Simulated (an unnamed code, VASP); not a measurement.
## LiC18 in VASP and in the unnamed code

INCAR

```
PREC = Accurate ; ENCUT = 520
EDIFF = 1E-6 ; ISMEAR = 0
SIGMA = 0.02 ; LREAL = Auto
LASPH = True ; NELM = 150
ALGO = Normal ; ISIF = 2
LWAVE = False ; LCHARG = False
ISPIN = 2 ; MAGMOM = 0 0 0 0 0 0 0 0 0 0 0 0 0 0 0 0 0 0 1
LORBIT = 11 ; GGA = PS
IBRION = 2 ; NSW = 80
EDIFFG = -0.03
```

File KPOINTS:

```
regular mesh
0
Gamma
  2 2 1
```

The input POSCAR:

```
LiC18
1.0
    7.3980000000      0.0000000000      0.0000000000
   -3.6990000000      6.4068560000      0.0000000000
    0.0000000000      0.0000000000     13.0000000000
C Li
18 1
Direct
    0.0000000000      0.0000000000      0.0769231000
    0.2222222000      0.1111111000      0.0769231000
    0.0000000000      0.3333333000      0.0769231000
    0.2222222000      0.4444444000      0.0769231000
    0.0000000000      0.6666667000      0.0769231000
    0.2222222000      0.7777778000      0.0769231000
    0.3333333000      0.0000000000      0.0769231000
    0.5555556000      0.1111111000      0.0769231000
    0.3333333000      0.3333333000      0.0769231000
    0.5555556000      0.4444444000      0.0769231000
    0.3333333000      0.6666667000      0.0769231000
    0.5555556000      0.7777778000      0.0769231000
    0.6666667000      0.0000000000      0.0769231000
    0.8888889000      0.1111111000      0.0769231000
    0.6666667000      0.3333333000      0.0769231000
    0.8888889000      0.4444444000      0.0769231000
    0.6666667000      0.6666667000      0.0769231000
    0.8888889000      0.7777778000      0.0769231000
    0.4181430000      0.4761667000      0.2215385000
```

Input for the unnamed code:

```yaml
crystal:
  lattice:
    - [7.398, 0.0, 0.0]
    - [-3.699, 6.406856, 0.0]
    - [0.0, 0.0, 13.0]
  atoms:
    - { symbol: C, position: [0.0, 0.0, 0.0769231] }
    - { symbol: C, position: [0.2222222, 0.1111111, 0.0769231] }
    - { symbol: C, position: [0.0, 0.3333333, 0.0769231] }
    - { symbol: C, position: [0.2222222, 0.4444444, 0.0769231] }
    - { symbol: C, position: [0.0, 0.6666667, 0.0769231] }
    - { symbol: C, position: [0.2222222, 0.7777778, 0.0769231] }
    - { symbol: C, position: [0.3333333, 0.0, 0.0769231] }
    - { symbol: C, position: [0.5555556, 0.1111111, 0.0769231] }
    - { symbol: C, position: [0.3333333, 0.3333333, 0.0769231] }
    - { symbol: C, position: [0.5555556, 0.4444444, 0.0769231] }
    - { symbol: C, position: [0.3333333, 0.6666667, 0.0769231] }
    - { symbol: C, position: [0.5555556, 0.7777778, 0.0769231] }
    - { symbol: C, position: [0.6666667, 0.0, 0.0769231] }
    - { symbol: C, position: [0.8888889, 0.1111111, 0.0769231] }
    - { symbol: C, position: [0.6666667, 0.3333333, 0.0769231] }
    - { symbol: C, position: [0.8888889, 0.4444444, 0.0769231] }
    - { symbol: C, position: [0.6666667, 0.6666667, 0.0769231] }
    - { symbol: C, position: [0.8888889, 0.7777778, 0.0769231] }
    - { symbol: Li, position: [0.418143, 0.4761667, 0.2215385], spin: 1.0 }
magnetization:
  spin_polarized: true
basis:
  ecutwfc: 420.0
kpoints:
  mp_grid: { grid: [2, 2, 1] }
hamiltonian:
  xc: pbesol
scf:
  occupations: { method: gaussian, width: 0.02 }
  lower_state_search: "off"
relax:
  f_tol: 0.03
  max_steps: 60
  adjacent_minimum: "off"
output:
  write_density: true
  write_potential: true
  elf: true
  volumetric_format: npy
```

Alike in both runs: task relaxation of the atoms; functional PBEsol; k mesh 2 × 2 × 1; occupations gaussian, width 0.02 eV; collinear spin.

|  | VASP | unnamed code |
| --- | --- | --- |
| version | VASP 6.6.1 | unnamed code |
| potentials or method | VASP PAW PBE potentials, release 64 (C, Li_sv) | scalar-relativistic, plane waves, PAW |
| plane-wave cutoff (eV) | 520 | 420 |
| valence electrons in the cell | 75 | 75 |

```tsv
	VASP	unnamed code	unnamed code less VASP
net moment per atom (μB)	0.00	0.00	0.000
```

VASP's potentials were made for PBE, not for PBEsol. The unnamed code's warnings: filled band counts differ across k points, seeded moment not kept, xc potential rough in thin density.

The k mesh is coarse, so the values compare programs but aren't converged. Noted on VASP's run: the cutoff is under 1.25 times that of the potentials, so the pressure is a little rough.

Cost of the runs:

- unnamed code: 50 s of wall time on 2 threads of an Arm Neoverse V2, started by `dft run input.yaml --threads 2 --pin off --max-ram 5120MiB --backend cpu --events-out ev --progress --plain --runs-dir out`.

Each run was timed once on a shared host, so it is rough. The unnamed code's time covers its whole relaxation, of 5 steps. The unnamed code was a development build. These times show the scale of the cost.
